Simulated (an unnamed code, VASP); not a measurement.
One calculation of NaPt3, two programs

INCAR

```
SYSTEM = NaPt3
PREC = Accurate
ENCUT = 500
EDIFF = 1E-6
ISMEAR = -1
SIGMA = 0.0933
LREAL = .False.
LASPH = .True.
NELM = 120
ALGO = Normal
ISIF = 2
LWAVE = .False.
LCHARG = .False.
GGA = PE
NBANDS = 47
GGA_COMPAT = .False.
```

File KPOINTS:

```
regular mesh
0
Gamma
  7 7 7
  0 0 0
```

Contents of POSCAR:

```
NaPt3
1.0
    0.0000000000      0.0000000000      6.1861450000
    4.9810840000     -3.5271880000      3.0930730000
    4.9810840000      3.5271880000     -3.0930730000
Pt Na
6 2
Direct
    0.5000000000      0.0000000000      0.5000000000
    0.0000000000      0.0000000000      0.5000000000
    0.5000000000      0.5000000000      0.0000000000
    0.0000000000      0.5000000000      0.0000000000
    0.5000000000      0.5000000000      0.5000000000
    0.0000000000      0.5000000000      0.5000000000
    0.5000000000      0.0000000000      0.0000000000
    0.0000000000      0.0000000000      0.0000000000
```

Input for the unnamed code:

```yaml
crystal:
  lattice:
    - [0.0, 0.0, 6.186145]
    - [4.981084, -3.527188, 3.093073]
    - [4.981084, 3.527188, -3.093073]
  atoms:
    - { symbol: Pt, position: [0.5, 0.0, 0.5] }
    - { symbol: Pt, position: [0.0, 0.0, 0.5] }
    - { symbol: Pt, position: [0.5, 0.5, 0.0] }
    - { symbol: Pt, position: [0.0, 0.5, 0.0] }
    - { symbol: Na, position: [0.5, 0.0, 0.0] }
    - { symbol: Pt, position: [0.5, 0.5, 0.5] }
    - { symbol: Pt, position: [0.0, 0.5, 0.5] }
    - { symbol: Na, position: [0.0, 0.0, 0.0] }
  symmetry: { tolerance: 0.0003 }
kpoints:
  mp_grid: { grid: [7, 7, 7], shift: [0, 0, 0] }
  band_path:
    path:
      - [0.0, 0.0, 0.0]
      - [0.0, -0.5, -0.5]
      - [0.0, -0.62464274, -0.37535726]
      - [0.0, -0.37535726, 0.37535726]
      - [0.0, 0.0, 0.0]
      - [1.0, 0.5, -0.5]
      - [1.0, 0.12464274, -0.12464274]
      - [1.0, -0.12464274, -0.87535726]
      - [1.0, 0.0, -1.0]
      - [0.0, -0.5, -0.5]
      - [0.0, 0.0, 0.0]
    npoints: 6
magnetization:
  spin_polarized: false
scf:
  occupations: { method: fermi_dirac, width: 0.0933 }
  lower_state_search: "off"
  max_iter: 200
hamiltonian:
  pseudopotentials: { kind: paw }
  xc: pbe
basis:
  ecutwfc: 420
  fft_grid_basis: typed
output:
  forces: true
  stress: true
  eigenvalues: true
  bader: true
  populations: true
  elf: true
  write_potential: true
  volumetric_format: npy
  dos:
    e_range: [-12, 8]
    de: 0.05
    projected: { site_lists: { Na: [Na], Pt: [Pt] } }
checkpoint:
  read: saved_state
```

Alike in both runs: task single point; functional PBE; k mesh 7 × 7 × 7; occupations fermi-dirac, width 0.0933 eV; no spin polarisation.

|  | VASP | unnamed code |
| --- | --- | --- |
| version | VASP 6.6.1 | unnamed code |
| potentials or method | VASP PAW PBE potentials, release 64 (Pt, Na_pv) | PAW plane waves |
| plane-wave cutoff (eV) | 500 | 420 |
| valence electrons in the cell | 74 | 126 |

|  | VASP | unnamed code | unnamed code less VASP |
| --- | --- | --- | --- |
| pressure (GPa) | -19.1 | -19.1 | -0.01 |

With one functional, cell and mesh, what is left measures potentials, basis and numerics. VASP's potentials hold 74 valence electrons a cell and the unnamed code's 126, so a difference there can come from the potentials and not from the codes.

Spin-orbit coupling is off throughout.
